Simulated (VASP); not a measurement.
Set up this calculation in VASP 6.6.1, as the native input.

```yaml
Task: single point
Functional: LDA
Potentials_or_basis: VASP PAW LDA potentials, release 64 (Ge_d, Cl)
Cutoff: 500 eV
k_mesh: 5 × 5 × 3
Occupations: fermi-dirac, width 0.02 eV
Spin: no spin polarisation
Dipole_correction: no
Further_INCAR_settings: ALGO = Normal; EDIFF = 1e-06; NBANDS = 21
```

The structure of GeCl2 lies in POSCAR:

```
GeCl2
1.0
    3.7991321344      0.0000000000      0.0000000000
   -1.8995660672      3.2901449408      0.0000000000
    0.0000000000      0.0000000000      5.6835388532
Ge Cl
1 2
Direct
    0.0000000000      0.0000000000      0.0000000000
    0.3333333333      0.6666666667      0.2576920642
    0.6666666667      0.3333333333      0.7423079358
```

These files were run (other wordings do the same):

INCAR

```
ALGO = Normal
EDIFF = 1E-6
ENCUT = 500
GGA = CA
GGA_COMPAT = F
ISIF = 2
ISMEAR = -1
LASPH = T
LCHARG = T
LELF = T
LREAL = F
LVHAR = T
LWAVE = F
NBANDS = 21
NELM = 120
PREC = Accurate
SIGMA = 0.02
```

KPOINTS

```
k-points
0
Gamma
  5 5 3
```

Potentials or basis: VASP PAW LDA potentials, release 64 (Ge_d, Cl).

Launch:

```console
$ cat potpaw_LDA.64/Ge_d/POTCAR potpaw_LDA.64/Cl/POTCAR > POTCAR
$ mpirun -np 1 vasp_std > vasp.out
```

Results of the run:

```json
{
  "Pressure": "0.0 GPa",
  "Largest force": "0.017 eV/Å",
  "Band gap on the k mesh": "2.41 eV (least direct gap 2.59 eV)"
}
```

Wall time 16 s on 1 thread of Intel Xeon 8259CL, with other jobs on the host, peak memory 0.16 GiB.
